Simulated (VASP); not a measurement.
Here is a VASP 6.6.1 calculation.

INCAR

```
ALGO = Normal
EDIFF = 1E-6
ENCUT = 500
GGA = PS
GGA_COMPAT = F
ISIF = 2
ISMEAR = -1
LASPH = T
LCHARG = T
LELF = T
LREAL = F
LVHAR = T
LWAVE = F
NBANDS = 24
NELM = 120
PREC = Accurate
SIGMA = 0.5
```

KPOINTS

```
k-points
0
Gamma
  4 4 4
```

Contents of POSCAR:

```
K2IBr
1.0
    2.4182725708      1.3961903197      7.9198857774
   -2.4182725708      1.3961903197      7.9198857774
    0.0000000000     -2.7923806394      7.9198857774
Br I K
1 1 2
Direct
    1.0000000000      0.0000000000      0.0000000000
    0.5000000000      0.5000000000      0.5000000000
    0.2558971245      0.2558971245      0.2558971245
    0.7441028755      0.7441028755      0.7441028755
```

Potentials or basis: VASP PAW PBE potentials, release 64 (Br, I, K_sv).

Run with:

```console
$ cat potpaw_PBE.64/Br/POTCAR potpaw_PBE.64/I/POTCAR potpaw_PBE.64/K_sv/POTCAR > POTCAR
$ mpirun -np 1 vasp_std > vasp.out
```

**Question.** What does it give for the pressure?

**Answer.** -0.3 GPa.

**Question.** Estimate the band gap on the k mesh.

**Answer.** 3.71 eV.

**Question.** Predict the largest force.

**Answer.** 0.003 eV/Å.

Forces on the atoms (eV/Å):
```
Br   0.000  0.000  0.000
I    0.000  0.000  0.000
K    0.000  0.000 -0.003
K    0.000  0.000  0.003
```

Caveat: so wide a smearing shifts energies and pressures; the PAW data sets were made with another functional, which shifts forces and pressure a little; spin-orbit coupling is left out, which moves the levels of the heavy elements. A k mesh can miss the band edges.

Cost: the PBEsol single point behind this (4 atoms in its input) took 3.1 min of wall time on one MPI rank of Intel Xeon 8481C. The host was shared with other jobs, which can slow a run.
